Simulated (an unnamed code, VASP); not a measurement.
# GaAs: VASP beside the unnamed code

```xyz
2
Lattice="0.0000 2.8737 2.8737 2.8737 0.0000 2.8737 2.8737 2.8737 0.0000" Properties=species:S:1:pos:R:3 pbc="T T T"
Ga    0.0000    0.0000    0.0000
As    1.4369    1.4369    1.4369
```

Alike in both runs: task single point; functional PBE; k mesh 10 × 10 × 10; occupations gaussian, width 0.01 eV; no spin polarisation.

|  | VASP | unnamed code |
| --- | --- | --- |
| version | VASP 6.6.1 | unnamed code |
| potentials or method | VASP PAW PBE potentials, release 64 (Ga_d, As) | scalar-relativistic, plane waves |
| plane-wave cutoff (eV) | 500 | 1143 |
| valence electrons in the cell | 18 | 28 |

```csv
,VASP,unnamed code,unnamed code less VASP
gap on the k mesh at the Fermi level (eV),0.16,0.15,-0.005
least direct gap on the mesh (eV),0.16,0.15,-0.005
```

The functional is the same, so the differences come from potentials, cutoffs and numerics. VASP's potentials hold 18 valence electrons a cell and the unnamed code's 28, so a difference there can come from the potentials and not from the codes.

Time and hardware:

|  | VASP | unnamed code |
| --- | --- | --- |
| wall time | not given | 3 s |
| run on | 1 core | 4 threads |
| processor | Intel Xeon 8259CL | AMD EPYC 7R43 (Zen 3) |
| launch command | `mpirun -np 1 vasp_std > vasp.out` | `dft run input.yaml --threads 4 --pin off --max-ram 10240MiB --backend cpu --events-out ev --progress --plain --runs-dir out` |

Each run was timed once on a shared host, so it is rough. A time includes anything else that the run computed. The unnamed code was a development build. These times show the scale of the cost.
